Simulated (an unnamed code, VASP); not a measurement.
CaIrN2 in VASP and in the unnamed code

```xyz
4
Lattice="1.6488 0.9520 5.0094 -1.6488 0.9520 5.0094 0.0000 -1.9039 5.0094" Properties=species:S:1:pos:R:3 pbc="T T T"
Ca    0.0000    0.0000    0.0000
Ir    0.0000    0.0000    7.5141
N     0.0000    0.0000   11.5585
N     0.0000    0.0000    3.4697
```

Alike in both runs: task relaxation of cell and atoms; functional LDA; k mesh 8 × 8 × 8; no spin polarisation.

|  | VASP | unnamed code |
| --- | --- | --- |
| version | VASP 6.6.1 | unnamed code |
| potentials or method | VASP PAW LDA potentials, release 64 (Ca_sv, Ir, N), cutoff 600 eV | plane waves, PAW |
| occupations | methfessel-paxton of order 1, width 0.1 eV | cold |
| valence electrons in the cell | 29 | 37 |

|  | VASP | unnamed code | unnamed code less VASP |
| --- | --- | --- | --- |
| relaxed volume (Å³/atom) | 11.11 | 11.01 | -0.094 |
| relaxed length of the cell vector where the two differ most in proportion (Å) | 5.236 | 5.223 | -0.0127 |

LDA's correlation is that of Perdew and Zunger in VASP and of Perdew and Wang (1992) in the unnamed code. VASP's potentials hold 29 valence electrons a cell and the unnamed code's 37, so a difference there can come from the potentials and not from the codes.

Spin-orbit coupling is off throughout.
